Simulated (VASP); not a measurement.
Wanted: the native input for a VASP 6.6.1 run.

| Quantity | Value |
| --- | --- |
| Task | single point |
| Functional | PBEsol |
| Potentials or basis | VASP PAW PBE potentials, release 64 (Si, O) |
| Cutoff | 520 eV |
| k mesh | 1 × 1 × 1 |
| Occupations | gaussian, width 0.02 eV |
| Spin | no spin polarisation |
| Dipole correction | no |
| Further INCAR settings | ALGO = Normal; EDIFF = 1e-06; NBANDS = 25 |

The structure of SiO2 lies in POSCAR:

```
SiO2
1.0
   -2.3885848797      2.4146137571      3.7697606263
    2.3704856368     -2.3478870885      3.7159729780
    2.4211115729      2.3804137817     -3.7274496093
Si O
2 4
Direct
   -0.0307515946     -0.0022305666     -0.0007496808
    0.7266070421      0.2897720004      0.5390523173
    0.9500067252      0.6383290985      0.8484468233
    0.3664321211      0.2330867362      0.3625046623
    0.7375185214      0.1218099156      0.1393711296
    0.8822663358      0.0196771364      0.6449320950
```

The input as run:

INCAR

```
SYSTEM = SiO2
  PREC = Accurate
  ENCUT = 520
  EDIFF = 1E-6
  ISMEAR = 0
  SIGMA = 0.02
  LREAL = .FALSE.
  LASPH = .TRUE.
  NELM = 80
  ALGO = Normal
  ISIF = 2
  LWAVE = .FALSE.
  LCHARG = .FALSE.
  GGA = PS
  NBANDS = 25
```

KPOINTS

```
regular mesh
0
G
  1 1 1
  0 0 0
```

Potentials or basis: VASP PAW PBE potentials, release 64 (Si, O).

Launch:

```bash
$ cat potpaw_PBE.64/Si/POTCAR potpaw_PBE.64/O/POTCAR > POTCAR
$ mpirun -np 1 vasp_gam > vasp.out
```

Results of the run:

```yaml
Pressure: 10.7 GPa
Largest_force: 8.047 eV/Å
Band_gap_on_the_k_mesh: 5.50 eV
```

Caveat: the k points lie up to 1.84 Å⁻¹ apart; the PAW data sets were made with another functional, which shifts forces and pressure a little.

Wall time 9.3 s on 1 thread of Intel(R) Xeon(R) Platinum 8488C (Sapphire Rapids), on a shared host, peak memory 0.22 GiB.
